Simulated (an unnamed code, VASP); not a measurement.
Two plane-wave programs on BP

Contents of INCAR:

```
SYSTEM = BP
PREC = Accurate
ENCUT = 500
EDIFF = 1E-6
ISMEAR = 0
SIGMA = 0.1
LREAL = .False.
LASPH = .True.
NELM = 120
ALGO = Normal
ISIF = 2
LWAVE = .False.
LCHARG = .True.
GGA = CA
LELF = .True.
LVHAR = .True.
NBANDS = 11
GGA_COMPAT = .False.
```

File KPOINTS:

```
regular mesh
0
Gamma
  8 8 8
  0 0 0
```

Contents of POSCAR:

```
BP
1.0
    0.0000000000      2.2660723800      2.2660723800
    2.2660723800      0.0000000000      2.2660723800
    2.2660723800      2.2660723800      0.0000000000
B P
1 1
Direct
    0.0000000000      0.0000000000      0.0000000000
    0.7500000000      0.7500000000      0.7500000000
```

Input for the unnamed code:

```yaml
crystal:
  lattice:
    - [0.0, 2.26607238, 2.26607238]
    - [2.26607238, 0.0, 2.26607238]
    - [2.26607238, 2.26607238, 0.0]
  atoms:
    - { symbol: B, position: [0.0, 0.0, 0.0] }
    - { symbol: P, position: [0.75, 0.75, 0.75] }
basis:
  ecutwfc: 420
kpoints:
  mp_grid: { grid: [8, 8, 8] }
hamiltonian:
  xc: lda
  pseudopotentials: { kind: paw, paw: { folder: soft_1 } }
scf:
  occupations: { method: gaussian, width: 0.1 }
output:
  forces: true
  stress: true
  eigenvalues: true
```

Alike in both runs: task single point; functional LDA; k mesh 8 × 8 × 8; occupations gaussian, width 0.1 eV; no spin polarisation.

```csv
,VASP,unnamed code
version,VASP 6.6.1,unnamed code
potentials or method,"VASP PAW LDA potentials, release 64 (B, P), cutoff 500 eV","scalar-relativistic, plane waves, PAW"
valence electrons in the cell,8,8
```

VASP gave:

| Quantity | Value |
| --- | --- |
| gap on the k mesh at the Fermi level (eV) | 1.21 |
| least direct gap on the mesh (eV) | 3.38 |
| pressure (GPa) | -4.7 |

Problem. Which values does the unnamed code return?

Solution. gap on the k mesh at the Fermi level (eV): 1.21; least direct gap on the mesh (eV): 3.38; pressure (GPa): -4.6.

LDA's correlation is that of Perdew and Zunger in VASP and of Perdew and Wang (1992) in the unnamed code.

Time and hardware:

- unnamed code: 0.48 s of wall time on 2 threads of an Intel Xeon Platinum 8488C (Sapphire Rapids), started by `dft run input.yaml --threads 2 --pin off --max-ram 5120MiB --backend cpu --events-out ev --progress --plain --runs-dir out`.

Each run was timed once on a shared host, so it is rough. A run may also have computed things that aren't shown. The unnamed code was a development build. These times show the scale of the cost.
